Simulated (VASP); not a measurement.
BN, 4 atoms in the cell. The structure is hexagonal, space group P6_3mc (No. 186). The conventional cell has a = 2.536 Å, b = 2.536 Å, c = 4.304 Å, α = 90.00°, β = 90.00°, γ = 120.00°. Within 2.1 Å of B (site symmetry 3m) lie 4 N at 1.56 to 1.61 Å. N (site symmetry 3m) has 4 B at 1.56 to 1.61 Å within 2.1 Å. 

| Quantity | Value |
| --- | --- |
| Program | VASP 6.6.1 |
| Task | single point |
| Functional | PBE |
| Potentials or basis | VASP PAW PBE potentials, release 64 (B, N) |
| Cutoff | 600 eV |
| k mesh | 12 × 12 × 6 |
| Occupations | fermi-dirac, width 0.05 eV |
| Spin | no spin polarisation |
| Dipole correction | no |
| Further INCAR settings | ALGO = Normal; EDIFF = 1e-06; NBANDS = 16 |

Potentials or basis: VASP PAW PBE potentials, release 64 (B, N).

Run with:

```bash
$ cat potpaw_PBE.64/B/POTCAR potpaw_PBE.64/N/POTCAR > POTCAR
$ mpirun -np 1 vasp_std > vasp.out
```

Hardware: 1 thread of Intel(R) Xeon(R) Processor (Emerald Rapids), with other jobs on the host.

Question: How long does it take, and how much memory?

Answer: Wall time 27 s on 1 thread of Intel(R) Xeon(R) Processor (Emerald Rapids), with other jobs on the host, peak memory 0.15 GiB. Counts: scf iterations 13, k points 76.
